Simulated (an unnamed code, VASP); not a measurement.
## One calculation of BeCd3S4, two programs

```
CELL_PARAMETERS angstrom
5.49000 0.00000 0.00000
0.00000 5.49000 0.00000
0.00000 0.00000 5.49000
ATOMIC_POSITIONS crystal
Be 0.00000 0.00000 0.00000
Cd 0.50000 0.00000 0.50000
Cd 0.00000 0.50000 0.50000
Cd 0.50000 0.50000 0.00000
S 0.77600 0.77600 0.22400
S 0.77600 0.22400 0.77600
S 0.22400 0.77600 0.77600
S 0.22400 0.22400 0.22400
```

Alike in both runs: task relaxation of cell and atoms; functional PBE; k mesh 2 × 2 × 2; occupations gaussian, width 0.15 eV; no spin polarisation.

```csv
,VASP,unnamed code
version,VASP 6.6.1,unnamed code
potentials or method,"VASP PAW PBE potentials, release 64 (Be, Cd_sv_GW, S)","scalar-relativistic, plane waves, PAW"
plane-wave cutoff (eV),630,420
valence electrons in the cell,86,86
```

|  | VASP | unnamed code | unnamed code less VASP |
| --- | --- | --- | --- |
| gap on the k mesh at the Fermi level, each at its own relaxed structure (eV) | 1.66 | 1.64 | -0.027 |
| relaxed volume (Å³/atom) | 22.54 | 22.44 | -0.106 |
| relaxed length of the cell vector where the two differ most in proportion (Å) | 5.650 | 5.641 | -0.0089 |

The k mesh is coarse, so the values compare programs but aren't converged.

How long it took:

|  | VASP | unnamed code |
| --- | --- | --- |
| wall time | not given | 7.1 s |
| run on | 1 core | 1 thread |
| processor | Intel Xeon Platinum 8375C (Ice Lake) | Intel Xeon Platinum 8259CL (Skylake/Cascade Lake) |
| launch command | `mpirun -np 1 vasp_std > vasp.out` | `dft run input.yaml --threads 1 --pin off --max-ram 2560MiB --backend cpu --events-out ev --progress --plain --runs-dir out` |

Each run was timed once on a shared host, so it is rough. The unnamed code's time covers its whole relaxation, of 3 steps. The unnamed code was a development build.
